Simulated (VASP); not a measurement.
# AlN (I4/mmm) in VASP: a series of runs, part 2 of 2

VASP 6.6.1. The steps go on from the part before.

### Step 3. Electric field gradients, LDA (equal xx and yy strain of -2 %)

Contents of INCAR:

```
PREC = Accurate
ENCUT = 520
EDIFF = 1E-8
ISMEAR = -1
SIGMA = 0.01
LREAL = False
LASPH = True
NELM = 120
ALGO = Normal
ISIF = 2
LWAVE = False
LCHARG = False
LEFG = True
NBANDS = 11
GGA_COMPAT = False
```

Contents of KPOINTS:

```
Automatic mesh
0
Gamma
  12 12 12
```

Contents of POSCAR:

```
AlN
1.0
    0.0000000000      1.9384400000      1.9780000000
    1.9384400000      0.0000000000      1.9780000000
    1.9384400000      1.9384400000      0.0000000000
Al N
1 1
Direct
    0.0000000000      0.0000000000      0.0000000000
    0.5000000000      0.5000000000      0.5000000000
```

Potentials or basis: VASP PAW LDA potentials, release 64 (Al, N).

Started as:

```sh
$ cat potpaw_LDA.64/Al/POTCAR potpaw_LDA.64/N/POTCAR > POTCAR
$ mpirun -np 1 vasp_std > vasp.out
```

OUTCAR:

```text
PREC = Accurate
   ENCUT = 520
   EDIFF = 1E-8
   ISMEAR = -1
   LREAL = False
   LASPH = True
   NELM = 120
   ISIF = 2

 ion  position               nearest neighbor table
   1  0.000  0.000  0.000-   2 1.94   2 1.94   2 1.94   2 1.94   2 1.98   2 1.98
   2  0.500  0.500  0.500-   1 1.94   1 1.94   1 1.94   1 1.94   1 1.98   1 1.98

  LATTYP: Found a body centered tetragonal cell.
 ALAT       =     2.7413681378
 C/A-ratio  =     1.4430750636

  Lattice vectors:

 A1 = (  -1.9384400000,   0.0000000000,   1.9780000000)
 A2 = (   1.9384400000,   0.0000000000,   1.9780000000)
 A3 = (   0.0000000000,   1.9384400000,  -1.9780000000)

Analysis of symmetry for initial positions (statically):
=====================================================================
 Subroutine PRICEL returns:
 Original cell was already a primitive cell.

 Routine SETGRP: Setting up the symmetry group for a
 body centered tetragonal supercell.

 Subroutine GETGRP returns: Found 16 space group operations
 (whereof 16 operations were pure point group operations)
 out of a pool of 16 trial point group operations.

The static configuration has the point symmetry D_4h.

Analysis of symmetry for dynamics (positions and initial velocities):
=====================================================================
 Subroutine PRICEL returns:
 Original cell was already a primitive cell.

 Routine SETGRP: Setting up the symmetry group for a
 body centered tetragonal supercell.

 Subroutine GETGRP returns: Found 16 space group operations
 (whereof 16 operations were pure point group operations)
 out of a pool of 16 trial point group operations.

The dynamic configuration has the point symmetry D_4h.
[... 480 lines left out ...]
      3       7.6864      2.00000
      4       9.5655      2.00000
      5      19.4651      0.00000
      6      21.2437      0.00000
      7      24.2264      0.00000
      8      24.9984      0.00000
      9      30.7063      0.00000
     10      31.9251      0.00000
     11      32.2326      0.00000

 [... further k-points ...]

------------------------ aborting loop because EDIFF is reached ----------------------------------------

  FORCE on cell =-STRESS in cart. coord.  units (eV):
  Direction    XX          YY          ZZ          XY          YZ          ZX
  --------------------------------------------------------------------------------------
  -------------------------------------------------------------------------------------
  Total        2.8839957      2.8839957      1.9826302      0.0000000     -0.0000000      0.0000000
  in kB      310.8452135    310.8452135    213.6934881      0.0000000     -0.0000000      0.0000000
  external PRESSURE =     278.4613051 kB  Pullay stress =       0.0000000 kB

 VOLUME and BASIS-vectors are now :
 -----------------------------------------------------------------------------
  energy-cutoff  :      520.00
  volume of cell :       14.86
      direct lattice vectors                 reciprocal lattice vectors
     0.000000000  1.938440000  1.978000000    -0.257939374  0.257939374  0.252780586
     1.938440000  0.000000000  1.978000000     0.257939374 -0.257939374  0.252780586
     1.938440000  1.938440000  0.000000000     0.257939374  0.257939374 -0.252780586

 POSITION                                       TOTAL-FORCE (eV/Angst)
 -----------------------------------------------------------------------------------
      0.00000      0.00000      0.00000        -0.000000     -0.000000     -0.000000
      1.93844      1.93844      1.97800         0.000000      0.000000      0.000000
 -----------------------------------------------------------------------------------
    total drift:                               -0.000000     -0.000000      0.000000

  FREE ENERGIE OF THE ION-ELECTRON SYSTEM (eV)
  ---------------------------------------------------
  free  energy   TOTEN  =       -16.1188510163 eV

  energy  without entropy=      -16.1188510163  energy(sigma->0) =      -16.11885102

 Electric field gradients (V/A^2)
---------------------------------------------------------------------
 ion       V_xx      V_yy      V_zz      V_xy      V_xz      V_yz
---------------------------------------------------------------------
   1      -4.421    -4.421     8.842    -0.000     0.000     0.000
   2      -1.564    -1.564     3.127     0.001    -0.000    -0.000
---------------------------------------------------------------------

 Electric field gradients after diagonalization (V/A^2)
 (convention: |V_zz| > |V_xx| > |V_yy|)
----------------------------------------------------------------------
 ion       V_xx      V_yy      V_zz     asymmetry (V_yy - V_xx)/ V_zz
----------------------------------------------------------------------
   1      -4.421    -4.421     8.842       0.000
   2      -1.564    -1.563     3.127       0.000
----------------------------------------------------------------------

           NMR quadrupolar parameters

 Cq : quadrupolar parameter    Cq=e*Q*V_zz/h
 eta: asymmetry parameters     (V_yy - V_xx)/ V_zz
 Q  : nuclear electric quadrupole moment in mb (millibarn)
----------------------------------------------------------------------
 ion       Cq(MHz)       eta       Q (mb)
----------------------------------------------------------------------
   1       0.021       0.000       1.000
   2       0.008       0.000       1.000
----------------------------------------------------------------------
```

Wall time 35 s (1 thread of Intel Xeon 8259CL, shared host); peak memory 0.14 GiB.

What came out:

| Quantity | Value |
| --- | --- |
| Free energy | -16.1189 eV |
| Pressure | 27.8 GPa |
| Band gap on the k mesh | 4.83 eV (least direct gap 7.29 eV) |
| Largest electric field gradient by atom | Al +8.8; N +3.1 V/Å² |

Stress tensor (GPa, compression positive):
```
31.08  0.00  0.00
 0.00 31.08  0.00
 0.00  0.00 21.37
```

Electric field gradients, principal values (V/Å²):
```tsv
atom	least	middle	greatest (by size)
1 Al	-4.421	-4.421	8.842
2 N	-1.563	-1.564	3.127
```

Caveat: the cell differs from its parent crystal (equal xx and yy strain of -2 %); the stress differs along the axes, from 21 to 31 GPa; without QUAD_EFG the Cq values of the log hold for a quadrupole moment of 1 mb, not for the nuclei. A k mesh can miss the band edges.

### Step 4. Electric field gradients, LDA (zz strain of -2 %)

Contents of INCAR:

```
SYSTEM = AlN
ALGO = Normal
EDIFF = 1E-8
ENCUT = 520
GGA_COMPAT = .False.
ISIF = 2
ISMEAR = -1
LASPH = .True.
LCHARG = .False.
LEFG = .True.
LREAL = .False.
LWAVE = .False.
NBANDS = 11
NELM = 120
PREC = Accurate
SIGMA = 0.01
```

Contents of KPOINTS:

```
k-points
0
Gamma
  12 12 12
  0 0 0
```

Contents of POSCAR:

```
AlN
1.0
    0.0000000000      1.9780000000      1.9384400000
    1.9780000000      0.0000000000      1.9384400000
    1.9780000000      1.9780000000      0.0000000000
Al N
1 1
Direct
    0.0000000000      0.0000000000      0.0000000000
    0.5000000000      0.5000000000      0.5000000000
```

Potentials or basis: VASP PAW LDA potentials, release 64 (Al, N).

Started as:

```sh
$ cat potpaw_LDA.64/Al/POTCAR potpaw_LDA.64/N/POTCAR > POTCAR
$ mpirun -np 1 vasp_std > vasp.out
```

OUTCAR:

```text
SYSTEM = AlN
   EDIFF = 1E-8
   ENCUT = 520
   ISIF = 2
   ISMEAR = -1
   LASPH = .True.
   LREAL = .False.
   NELM = 120
   PREC = Accurate

 ion  position               nearest neighbor table
   1  0.000  0.000  0.000-   2 1.94   2 1.94   2 1.98   2 1.98   2 1.98   2 1.98
   2  0.500  0.500  0.500-   1 1.94   1 1.94   1 1.98   1 1.98   1 1.98   1 1.98

  LATTYP: Found a body centered tetragonal cell.
 ALAT       =     2.7973144264
 C/A-ratio  =     1.3859292911

  Lattice vectors:

 A1 = (   0.0000000000,  -1.9780000000,  -1.9384400000)
 A2 = (   0.0000000000,   1.9780000000,  -1.9384400000)
 A3 = (   1.9780000000,   0.0000000000,   1.9384400000)

Analysis of symmetry for initial positions (statically):
=====================================================================
 Subroutine PRICEL returns:
 Original cell was already a primitive cell.

 Routine SETGRP: Setting up the symmetry group for a
 body centered tetragonal supercell.

[... 525 lines left out ...]
      direct lattice vectors                 reciprocal lattice vectors
     0.000000000  1.978000000  1.938440000    -0.252780586  0.252780586  0.257939374
     1.978000000  0.000000000  1.938440000     0.252780586 -0.252780586  0.257939374
     1.978000000  1.978000000  0.000000000     0.252780586  0.252780586 -0.257939374

 POSITION                                       TOTAL-FORCE (eV/Angst)
 -----------------------------------------------------------------------------------
      0.00000      0.00000      0.00000        -0.000000     -0.000000      0.000000
      1.97800      1.97800      1.93844         0.000000      0.000000      0.000000
 -----------------------------------------------------------------------------------
    total drift:                               -0.000000     -0.000000      0.000000

  FREE ENERGIE OF THE ION-ELECTRON SYSTEM (eV)
  ---------------------------------------------------
  free  energy   TOTEN  =       -16.1644386590 eV

  energy  without entropy=      -16.1644386590  energy(sigma->0) =      -16.16443866

 Electric field gradients (V/A^2)
---------------------------------------------------------------------
 ion       V_xx      V_yy      V_zz      V_xy      V_xz      V_yz
---------------------------------------------------------------------
   1       4.445     4.445    -8.889     0.000     0.000     0.000
   2       1.495     1.495    -2.989     0.000     0.000     0.000
---------------------------------------------------------------------

 Electric field gradients after diagonalization (V/A^2)
 (convention: |V_zz| > |V_xx| > |V_yy|)
----------------------------------------------------------------------
 ion       V_xx      V_yy      V_zz     asymmetry (V_yy - V_xx)/ V_zz
----------------------------------------------------------------------
   1       4.445     4.445    -8.889       0.000
   2       1.495     1.495    -2.989       0.000
----------------------------------------------------------------------

           NMR quadrupolar parameters

 Cq : quadrupolar parameter    Cq=e*Q*V_zz/h
 eta: asymmetry parameters     (V_yy - V_xx)/ V_zz
 Q  : nuclear electric quadrupole moment in mb (millibarn)
----------------------------------------------------------------------
 ion       Cq(MHz)       eta       Q (mb)
----------------------------------------------------------------------
   1      -0.021       0.000       1.000
   2      -0.007       0.000       1.000
----------------------------------------------------------------------
```

OSZICAR:

```text
N       E                     dE             d eps       ncg     rms          rms(c)
DAV:   1     0.730866349485E+01    0.73087E+01   -0.41546E+03  3722   0.629E+02
DAV:   2    -0.175907889729E+02   -0.24899E+02   -0.24069E+02  4287   0.130E+02
DAV:   3    -0.181497173793E+02   -0.55893E+00   -0.55808E+00  4288   0.167E+01
DAV:   4    -0.181513050259E+02   -0.15876E-02   -0.15876E-02  4024   0.110E+00
DAV:   5    -0.181513130860E+02   -0.80600E-05   -0.80596E-05  4210   0.725E-02    0.809E+00
DAV:   6    -0.162307705630E+02    0.19205E+01   -0.79352E+00  3802   0.151E+01    0.296E+00
DAV:   7    -0.161834632965E+02    0.47307E-01   -0.16287E-01  4108   0.272E+00    0.182E+00
DAV:   8    -0.161645420881E+02    0.18921E-01   -0.12300E-02  3778   0.103E+00    0.268E-01
DAV:   9    -0.161644387058E+02    0.10338E-03   -0.52672E-04  4174   0.134E-01    0.156E-01
DAV:  10    -0.161644390266E+02   -0.32078E-06   -0.19504E-05  3928   0.317E-02    0.238E-02
DAV:  11    -0.161644386673E+02    0.35923E-06   -0.65992E-07  4188   0.571E-03    0.455E-03
DAV:  12    -0.161644386590E+02    0.82994E-08   -0.40225E-08  3955   0.149E-03
   1 F= -.16164439E+02 E0= -.16164439E+02  d E =-.275629E-16
```

Run time: 40 s. Hardware: 1 thread of Intel Xeon 8259CL, shared host; peak memory 0.14 GiB.

What came out:

- Free energy: -16.1644 eV
- Pressure: 20.4 GPa
- Band gap on the k mesh: 4.84 eV (least direct gap 7.01 eV)
- Largest electric field gradient by atom: Al -8.9; N -3.0 V/Å²

Electric field gradients, principal values (V/Å²):
```
atom  least  middle  greatest (by size)
1 Al  4.445   4.445              -8.889
 2 N  1.495   1.495              -2.989
```

Caveat: the cell differs from its parent crystal (zz strain of -2 %); the stress differs along the axes, from 17 to 27 GPa; without QUAD_EFG the Cq values of the log hold for a quadrupole moment of 1 mb, not for the nuclei.

### Step 5. Electric field gradients, LDA (zz strain of -2 %)

Contents of INCAR:

```
SYSTEM = AlN
ALGO     = Normal         ! electronic algorithm
EDIFF    = 1E-8           ! SCF threshold, eV
ENCUT    = 520            ! plane-wave cutoff, eV
GGA      = CA             ! functional
GGA_COMPAT= .FALSE.      
ISIF     = 2              ! what is computed and relaxed
ISMEAR   = -1             ! smearing method
LASPH    = .TRUE.         ! aspherical terms in the spheres
LCHARG   = .FALSE.        ! write CHGCAR
LEFG     = .TRUE.       
LREAL    = .FALSE.        ! projectors in reciprocal space
LWAVE    = .FALSE.        ! write WAVECAR
NBANDS   = 11             ! bands
NELM     = 120            ! most SCF steps
PREC     = Accurate       ! precision mode
SIGMA    = 0.01           ! smearing width, eV
```

Contents of KPOINTS:

```
k-points
0
G
  12 12 12
  0 0 0
```

POSCAR is that of step 4.

Potentials or basis: VASP PAW LDA potentials, release 64 (Al, N).

Started as:

```sh
$ cat potpaw_LDA.64/Al/POTCAR potpaw_LDA.64/N/POTCAR > POTCAR
$ mpirun -np 1 vasp_std > vasp.out
```

OUTCAR:

```text
SYSTEM = AlN
   EDIFF = 1E-8
   ENCUT = 520
   GGA = CA
   ISIF = 2
   ISMEAR = -1
   LASPH = .TRUE.
   LREAL = .FALSE.
   NELM = 120
   PREC = Accurate

 ion  position               nearest neighbor table
   1  0.000  0.000  0.000-   2 1.94   2 1.94   2 1.98   2 1.98   2 1.98   2 1.98
   2  0.500  0.500  0.500-   1 1.94   1 1.94   1 1.98   1 1.98   1 1.98   1 1.98

  LATTYP: Found a body centered tetragonal cell.
 ALAT       =     2.7973144264
 C/A-ratio  =     1.3859292911

  Lattice vectors:

[... 550 lines left out ...]
  ---------------------------------------------------
  free  energy   TOTEN  =       -16.1644386590 eV

  energy  without entropy=      -16.1644386590  energy(sigma->0) =      -16.16443866

 Electric field gradients (V/A^2)
---------------------------------------------------------------------
 ion       V_xx      V_yy      V_zz      V_xy      V_xz      V_yz
---------------------------------------------------------------------
   1       4.445     4.445    -8.889     0.000     0.000     0.000
   2       1.495     1.495    -2.989     0.000     0.000     0.000
---------------------------------------------------------------------

 Electric field gradients after diagonalization (V/A^2)
 (convention: |V_zz| > |V_xx| > |V_yy|)
----------------------------------------------------------------------
 ion       V_xx      V_yy      V_zz     asymmetry (V_yy - V_xx)/ V_zz
----------------------------------------------------------------------
   1       4.445     4.445    -8.889       0.000
   2       1.495     1.495    -2.989       0.000
----------------------------------------------------------------------

           NMR quadrupolar parameters

 Cq : quadrupolar parameter    Cq=e*Q*V_zz/h
 eta: asymmetry parameters     (V_yy - V_xx)/ V_zz
 Q  : nuclear electric quadrupole moment in mb (millibarn)
----------------------------------------------------------------------
 ion       Cq(MHz)       eta       Q (mb)
----------------------------------------------------------------------
   1      -0.021       0.000       1.000
   2      -0.007       0.000       1.000
----------------------------------------------------------------------
```

Wall time 40 s (1 thread of Intel Xeon 8259CL, shared host); peak memory 0.14 GiB.

What came out:

| Property | Result |
| --- | --- |
| Free energy | -16.1644 eV |
| Pressure | 20.4 GPa |
| Band gap on the k mesh | 4.84 eV (least direct gap 7.01 eV) |
| Largest electric field gradient by atom | Al -8.9; N -3.0 V/Å² |

Electric field gradients, principal values (V/Å²):
| atom | least | middle | greatest (by size) |
| --- | --- | --- | --- |
| 1 Al | 4.445 | 4.445 | -8.889 |
| 2 N | 1.495 | 1.495 | -2.989 |

Caveat: the cell differs from its parent crystal (zz strain of -2 %); the stress differs along the axes, from 17 to 27 GPa; without QUAD_EFG the Cq values of the log hold for a quadrupole moment of 1 mb, not for the nuclei. A k mesh can miss the band edges.
